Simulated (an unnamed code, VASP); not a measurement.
## One calculation of GaBSb2, two programs

```
B Sb Ga
1.0
     4.03375    0.00000    0.00000
     0.00000    4.03375    0.00000
     0.00000    0.00000    5.85781
B Sb Ga
1 2 1
Direct
  0.00000 0.00000 0.00000
  0.00000 0.50000 0.21729
  0.50000 0.00000 0.78271
  0.50000 0.50000 0.50000
```

Alike in both runs: task single point; functional r2SCAN; k mesh 6 × 6 × 4; occupations fermi-dirac, width 0.02 eV; no spin polarisation.

|  | VASP | unnamed code |
| --- | --- | --- |
| version | VASP 6.6.1 | unnamed code |
| potentials or method | VASP PAW PBE potentials, release 64 (B, Sb, Ga_d) | plane waves, PAW |
| plane-wave cutoff (eV) | 520 | 500 |
| valence electrons in the cell | 26 | 46 |

|  | VASP | unnamed code | unnamed code less VASP |
| --- | --- | --- | --- |
| pressure (GPa) | -1.8 | -2.0 | -0.16 |
| rms of the force components (eV/Å) | 0.022 | 0.016 | -0.0065 |

VASP's potentials were made for PBE, not for r2SCAN. With one functional, cell and mesh, what is left measures potentials, basis and numerics. VASP's potentials hold 26 valence electrons a cell and the unnamed code's 46, so a difference there can come from the potentials and not from the codes.

Neither program's run includes spin-orbit coupling.

How long it took:

|  | VASP | unnamed code |
| --- | --- | --- |
| wall time | not given | 7.9 s |
| run on | 1 core | 2 threads |
| processor | Intel Xeon 8259CL | Arm Neoverse V2 |
| launch command | `mpirun -np 1 vasp_std > vasp.out` | `dft run input.yaml --threads 2 --pin off --max-ram 2764MiB --backend cpu --events-out ev --progress --plain --runs-dir out` |

Each time is that of a single run on a shared host, so it is rough. A run may also have computed things that aren't shown. The unnamed code was a development build.
